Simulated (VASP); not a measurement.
Crystal: CuI.

```
I Cu
1.0
     0.00000    3.03150    3.03150
     3.03150    0.00000    3.03150
     3.03150    3.03150    0.00000
I Cu
1 1
Direct
  0.00000 0.00000 0.00000
  0.75000 0.75000 0.75000
```

Base run:

| Item | Value |
| --- | --- |
| Program | VASP 6.6.1 |
| Functional | PBEsol |
| Potentials or basis | VASP PAW PBE potentials, release 64 (I, Cu) |
| Cutoff | 520 eV |
| k mesh | 8 × 8 × 8 |
| Occupations | gaussian, width 0.01 eV |
| Spin | no spin polarisation |

Its results: band gap on the k mesh 1.03 eV; electronic dielectric tensor (diagonal) 6.84.

Q: The run is repeated on the same cell with these changes: functional from PBEsol to PBE. What comes out?

A: Band gap on the k mesh 1.14 eV; electronic dielectric tensor (diagonal) 6.54.

Caveats: spin-orbit coupling is left out, which moves the levels of the heavy elements.

Of two timed runs behind this (inputs of 2 atoms), the shorter took 3.6 min of wall time and the longer 3.7 min, on one MPI rank of Intel Xeon Platinum 8488C (Sapphire Rapids). The hosts were shared with other jobs, which can slow a run.
